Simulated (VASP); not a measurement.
# Al in VASP: single point with PBEsol

Aim: the single point of Al with PBEsol.

Everything below comes from runs of VASP 6.6.1. Logs are shortened: lines on timing, memory, paths and dates and some standing lists are left out, and cuts for length are marked.

### 1 The cell of the first run

The cell holds a slab with vacuum, 4 atoms: a = 2.926 Å, b = 2.926 Å, c = 29.604 Å, α = 90.00°, β = 90.00°, γ = 120.00°.

### 2 Single point, PBEsol

INCAR

```
PREC = Accurate
ENCUT = 400
EDIFF = 1E-6
ISMEAR = 1
SIGMA = 0.1
LREAL = F
LASPH = T
NELM = 120
ALGO = Normal
ISIF = 2
LWAVE = F
LCHARG = F
LDIPOL = T
IDIPOL = 3
DIPOL = 0.5 0.5 0.682
GGA = PS
NBANDS = 14
GGA_COMPAT = F
NELMDL = -8
```

KPOINTS

```
Automatic mesh
0
Gamma
  15 15 1
```

POSCAR

```
Al
1.0
    2.9261087191      0.0000000000      0.0000000000
   -1.4630543596      2.5340844850      0.0000000000
    0.0000000000      0.0000000000     29.6040166099
Al
4
Direct
    0.6666666667      0.3333333333      0.5691683886
    0.3333333333      0.6666666667      0.6452663542
    0.0000000000      0.0000000000      0.7192277314
    0.6666666667      0.3333333333      0.7946217587
```

Potentials or basis: VASP PAW PBE potentials, release 64 (Al).

Run with:

```sh
cat potpaw_PBE.64/Al/POTCAR > POTCAR
mpirun -np 1 vasp_std > vasp.out
```

OUTCAR:

```text
PREC = Accurate
   ENCUT = 400
   EDIFF = 1E-6
   ISMEAR = 1
   LREAL = F
   LASPH = T
   NELM = 120
   ISIF = 2
   GGA = PS
   NELMDL = -8

 ion  position               nearest neighbor table
   1  0.667  0.333  0.569-   2 2.82   2 2.82   2 2.82
   2  0.333  0.667  0.645-   3 2.77   3 2.77   3 2.77   1 2.82   1 2.82   1 2.82
   3  0.000  0.000  0.719-   2 2.77   2 2.77   2 2.77   4 2.80   4 2.80   4 2.80
   4  0.667  0.333  0.795-   3 2.80   3 2.80   3 2.80

  LATTYP: Found a hexagonal cell.
 ALAT       =     2.9261087191
 C/A-ratio  =    10.1171964038

  Lattice vectors:

 A1 = (   2.9261087191,   0.0000000000,   0.0000000000)
 A2 = (  -1.4630543596,   2.5340844850,   0.0000000000)
 A3 = (   0.0000000000,   0.0000000000,  29.6040166099)

Analysis of symmetry for initial positions (statically):
=====================================================================
 Subroutine PRICEL returns:
 Original cell was already a primitive cell.

 Routine SETGRP: Setting up the symmetry group for a
 hexagonal supercell.

 Subroutine GETGRP returns: Found  6 space group operations
 (whereof  6 operations were pure point group operations)
 out of a pool of 24 trial point group operations.

The static configuration has the point symmetry C_3v.

Analysis of symmetry for dynamics (positions and initial velocities):
=====================================================================
 Subroutine PRICEL returns:
 Original cell was already a primitive cell.

 Routine SETGRP: Setting up the symmetry group for a
 hexagonal supercell.

 Subroutine GETGRP returns: Found  6 space group operations
 (whereof  6 operations were pure point group operations)
 out of a pool of 24 trial point group operations.

The dynamic configuration has the point symmetry C_3v.

 Subroutine INISYM returns: Found  6 space group operations
 (whereof  6 operations are pure point group operations),
 and found     1 'primitive' translations

----------------------------------------------------------------------------------------

                                     Primitive cell

  volume of cell :     219.5140

  direct lattice vectors                    reciprocal lattice vectors
     2.926108719  0.000000000  0.000000000     0.341750801  0.197309917  0.000000000
    -1.463054360  2.534084485  0.000000000     0.000000000  0.394619834  0.000000000
     0.000000000  0.000000000 29.604016610     0.000000000  0.000000000  0.033779200

  length of vectors
     2.926108719  2.926108719 29.604016610     0.394619834  0.394619834  0.033779200

  position of ions in fractional coordinates (direct lattice)
     0.666666667  0.333333333  0.569168389
     0.333333333  0.666666667  0.645266354
     0.000000000  0.000000000  0.719227731
     0.666666667  0.333333333  0.794621759

  ion indices of the primitive-cell ions
   primitive index   ion index
                 1           1
                 2           2
                 3           3
                 4           4

----------------------------------------------------------------------------------------

 KPOINTS: Automatic mesh

Automatic generation of k-mesh.
 Grid dimensions read from file:
 generate k-points for:   15   15    1

 Generating k-lattice:

  Cartesian coordinates                     Fractional coordinates (reciprocal lattice)
     0.022783387  0.013153994  0.000000000     0.066666667  0.000000000  0.000000000
     0.000000000  0.026307989  0.000000000     0.000000000  0.066666667  0.000000000
     0.000000000  0.000000000  0.033779200     0.000000000  0.000000000  1.000000000

  Length of vectors
     0.026307989  0.026307989  0.033779200

  Shift w.r.t. Gamma in fractional coordinates (k-lattice)
     0.000000000  0.000000000  0.000000000

 Subroutine IBZKPT returns following result:
 ===========================================

 Found     27 irreducible k-points:

 Following reciprocal coordinates:
            Coordinates               Weight
  0.000000  0.000000  0.000000      1.000000
  0.066667  0.000000  0.000000      6.000000
  0.133333  0.000000  0.000000      6.000000
  0.200000  0.000000  0.000000      6.000000
  0.266667  0.000000  0.000000      6.000000
  0.333333 -0.000000  0.000000      6.000000
[... 16 lines left out ...]
  0.333333  0.200000  0.000000     12.000000
  0.400000  0.200000  0.000000      6.000000
 [... further k-points ...]
   k-points           NKPTS =     27   k-points in BZ     NKDIM =     27   number of bands    NBANDS=     14
   number of dos      NEDOS =    301   number of ions     NIONS =      4
   total plane-waves  NPLWV =  78400
   dimension x,y,z NGX =    20 NGY =   20 NGZ =  196
   dimension x,y,z NGXF=    40 NGYF=   40 NGZF=  392
   ions per type =               4
   NGX,Y,Z   is equivalent  to a cutoff of  11.36, 11.36, 11.01 a.u.
   NGXF,Y,Z  is equivalent  to a cutoff of  22.73, 22.73, 22.01 a.u.
 SYSTEM =  unknown system
   PREC   = accura    normal or accurate (medium, high low for compatibility)
   ISTART =      0    job   : 0-new  1-cont  2-samecut
   ICHARG =      2    charge: 1-file 2-atom 10-const
   ISPIN  =      1    spin polarized calculation?
   LNONCOLLINEAR =      F non collinear calculations
   LSORBIT =      F    spin-orbit coupling
   LASPH  =      T    aspherical Exc in radial PAW
   ENCUT  =  400.0 eV  29.40 Ry    5.42 a.u.   4.77  4.77 48.28*2*pi/ulx,y,z
   NELM   =    120;   NELMIN=  2; NELMDL= -8     # of ELM steps
   EDIFF  = 0.1E-05   stopping-criterion for ELM
   LREAL  =      F    real-space projection
   EDIFFG = 0.1E-04   stopping-criterion for IOM
   NSW    =      0    number of steps for IOM
   IBRION =     -1    ionic relax: 0-MD 1-quasi-New 2-CG
   NFREE  =      0    steps in history (QN), initial steepest desc. (CG)
   ISIF   =      2    stress and relaxation
   ISYM   =      2    0-nonsym 1-usesym 2-fastsym
   POTIM  = 0.5000    time-step for ionic-motion
   TEBEG  =    0.0;   TEEND  =   0.0 temperature during run
   PSTRESS=    0.0 pullay stress
   NELECT =      12.0000    total number of electrons
   NUPDOWN=      -1.0000    fix difference up-down
   EMIN   =  10.00;   EMAX   =-10.00  energy-range for DOS
   EFERMI =   0.00;   METHOD = LEGACY
   ISMEAR =     1;   SIGMA  =   0.10  broadening in eV -4-tet -1-fermi 0-gaus
   EFERMI_NEDOS =   21; number of points for ismear=-14 and -15
   IALGO  =     38    algorithm
   IMIX   =      4    mixing-type and parameters
     AMIX     =   0.40;   BMIX     =  1.00
     AMIX_MAG =   1.60;   BMIX_MAG =  1.00
  volume/ion in A,a.u.               =      54.88       370.34
  Fermi-wavevector in a.u.,A,eV,Ry     =   0.621319  1.174122  5.252353  0.386037
  Thomas-Fermi vector in A             =   1.680781
   LORBIT       =      0    0 simple, 1 ext, 2 COOP (PROOUT), +10 PAW based schemes
   GGA     = PS    functional components
   LHFCALC =     F    Hartree Fock is set to
   AEXX    =    0.0000 exact exchange contribution
   IVDW    =     0    specifies the selected vdW correction
   LEPSILON=     F    determine dielectric tensor
   LRPA    =     F    only Hartree local field effects (RPA)
 non-spin polarized calculation
 Methfessel and Paxton  Order N= 1 SIGMA  =   0.10
  energy-cutoff  :      400.00
  volume of cell :      219.51
 maximum number of plane-waves:      4021
 NGX is ok and might be reduce to    20

 dipolmoment           0.000000      0.000000     -0.001808 electrons x Angstroem

 number of electron      12.0000000 magnetization

 dipolmoment           0.000000      0.000000      0.000441 electrons x Angstroem

 Free energy of the ion-electron system (eV)
  ---------------------------------------------------
  ext. energy  EPLUGINS =         0.00000000
  ---------------------------------------------------
  free energy    TOTEN  =       -15.38009560 eV

  energy without entropy =      -15.38046735  energy(sigma->0) =      -15.38021951

 E-fermi :  -0.3439     XC(G=0):  -3.7156

 val. band max:       -0.3987639079   @ k =   0.2667   0.2000   0.0000
 cond. band min:      -0.3112595583   @ k =   0.3333   0.0667   0.0000
 fundamental gap:      0.0875043496
 Fermi energy:        -0.3438790029

 k-point     1 :       0.0000    0.0000    0.0000
  band No.  band energies     occupation
      1     -11.1249      2.00000
      2      -9.9088      2.00000
      3      -8.1751      2.00000
      4      -5.6889      2.00000
      5      -3.3505      2.00000
      6      -0.2368     -0.06201
      7       2.2082      0.00000
      8       3.4031      0.00000
      9       3.6261      0.00000
     10       4.3007      0.00000
     11       4.3605      0.00000
     12       5.6722      0.00000
     13       5.7435      0.00000
     14       7.5497      0.00000

 k-point     2 :       0.0667    0.0000    0.0000
  band No.  band energies     occupation
      1     -11.0228      2.00000
      2      -9.8073      2.00000
      3      -8.0745      2.00000
      4      -5.5884      2.00000
      5      -3.2550      2.00000
      6      -0.1419     -0.01497
      7       2.3033      0.00000
      8       3.5038      0.00000
      9       3.7292      0.00000
     10       4.3995      0.00000
     11       4.4614      0.00000
     12       5.7676      0.00000
     13       5.8362      0.00000
     14       7.5230      0.00000

 k-point     3 :       0.1333    0.0000    0.0000
  band No.  band energies     occupation
      1     -10.7169      2.00000
      2      -9.5033      2.00000
      3      -7.7731      2.00000
      4      -5.2876      2.00000
      5      -2.9688      2.00000
      6       0.1394     -0.00000
      7       2.5786      0.00000
      8       3.7985      0.00000
      9       4.0363      0.00000
     10       4.6658      0.00000
     11       4.7533      0.00000
     12       5.3924      0.00000
     13       6.0814      0.00000
     14       6.1345      0.00000

 k-point     4 :       0.2000    0.0000    0.0000
  band No.  band energies     occupation
      1     -10.2085      2.00000
      2      -8.9979      2.00000
      3      -7.2724      2.00000
      4      -4.7890      2.00000
      5      -2.4936      2.00000
      6       0.5842     -0.00000
      7       2.7263      0.00000
      8       3.3805      0.00000
      9       4.1366      0.00000
     10       4.3540      0.00000
     11       4.5630      0.00000
     12       5.2020      0.00000
     13       5.3056      0.00000
     14       5.7623      0.00000

 k-point     5 :       0.2667    0.0000    0.0000
  band No.  band energies     occupation
      1      -9.4997      2.00000
      2      -8.2936      2.00000
      3      -6.5750      2.00000
      4      -4.0977      2.00000
      5      -1.8367      2.00000
      6       0.6014     -0.00000
      7       1.4152     -0.00000
      8       2.1009      0.00000
      9       3.4580      0.00000
     10       3.9772      0.00000
     11       5.0399      0.00000
[... 276 lines left out ...]
 k-point    22 :       0.2667    0.2000    0.0000
  band No.  band energies     occupation
      1      -7.3944      2.00000
      2      -6.2027      2.00000
      3      -4.5127      2.00000
      4      -2.1582      2.00000
      5      -1.4980      2.00000
      6      -0.3988      1.79148
      7      -0.1382     -0.01324
      8       0.3390     -0.00000
      9       0.9884     -0.00000
     10       1.4719     -0.00000
     11       2.8179      0.00000
     12       3.4504      0.00000
     13       4.0308      0.00000
     14       5.2922      0.00000

 k-point    23 :       0.3333    0.2000    0.0000
  band No.  band energies     occupation
      1      -6.2057      2.00000
      2      -5.0252      2.00000
      3      -3.3829      2.00000
      4      -3.2900      2.00000
      5      -2.1103      2.00000
      6      -0.9239      2.00000
      7      -0.4442      2.05082
      8      -0.2949      0.27086
      9       0.8611     -0.00000
     10       1.4255     -0.00000
     11       2.1348      0.00000
     12       2.6555      0.00000
     13       4.2359      0.00000
     14       4.5822      0.00000

 k-point    24 :       0.4000    0.2000    0.0000
  band No.  band energies     occupation
      1      -4.8450      2.00000
      2      -4.8211      2.00000
      3      -3.6998      2.00000
      4      -3.6645      2.00000
      5      -2.2120      2.00000
      6      -1.6703      2.00000
      7      -0.5907      2.00266
      8       0.1172     -0.00000
      9       0.8251     -0.00000
     10       1.0714     -0.00000
     11       2.3644      0.00000
     12       2.6369      0.00000
     13       3.0040      0.00000
     14       4.7998      0.00000

 [... further k-points ...]

------------------------ aborting loop because EDIFF is reached ----------------------------------------

 vacuum level on the upper side and lower side of the slab       (xc-potential included)        -0.108        -0.121

  FORCE on cell =-STRESS in cart. coord.  units (eV):
  Direction    XX          YY          ZZ          XY          YZ          ZX
  --------------------------------------------------------------------------------------
  -------------------------------------------------------------------------------------
  Total       -2.2511860     -2.2511860      0.5086973      0.0000000      0.0000000      0.0000000
  in kB      -16.4308400    -16.4308400      3.7128536      0.0000000      0.0000000      0.0000000
  external PRESSURE =      -9.7162755 kB  Pullay stress =       0.0000000 kB

 VOLUME and BASIS-vectors are now :
 -----------------------------------------------------------------------------
  energy-cutoff  :      400.00
  volume of cell :      219.51
      direct lattice vectors                 reciprocal lattice vectors
     2.926108719  0.000000000  0.000000000     0.341750801  0.197309917  0.000000000
    -1.463054360  2.534084485  0.000000000     0.000000000  0.394619834  0.000000000
     0.000000000  0.000000000 29.604016610     0.000000000  0.000000000  0.033779200

 POSITION                                       TOTAL-FORCE (eV/Angst)
 -----------------------------------------------------------------------------------
      1.46305      0.84469     16.84967         0.000000     -0.000000     -0.010158
     -0.00000      1.68939     19.10248        -0.000000     -0.000000     -0.134884
      0.00000      0.00000     21.29203        -0.000000      0.000000      0.065143
      1.46305      0.84469     23.52400         0.000000      0.000000      0.079899
 -----------------------------------------------------------------------------------
    total drift:                                0.000000      0.000000     -0.000027

  FREE ENERGIE OF THE ION-ELECTRON SYSTEM (eV)
  ---------------------------------------------------
  free  energy   TOTEN  =       -15.3800955963 eV

  energy  without entropy=      -15.3804673501  energy(sigma->0) =      -15.38021951

 vacuum level on the upper side and lower side of the slab         3.518         3.504
```

It took 3.3 min on 1 thread of Intel Xeon 8481C, shared host; peak memory 0.27 GiB.

Results:

```yaml
Free_energy: -15.3801 eV
Largest_force: 0.135 eV/Å
Band_gap_on_the_k_mesh: zero (bands 6 and 7 overlap by 1.90 eV)
```

Forces in eV/Å, atoms in the order of the input:
```
Al   0.000  0.000 -0.010
Al   0.000  0.000 -0.135
Al   0.000  0.000  0.065
Al   0.000  0.000  0.080
```

Caveat: the PAW data sets were made with another functional, which shifts forces and pressure a little.

The gap in the log of VASP goes by the Fermi energy; the results here count the filled bands.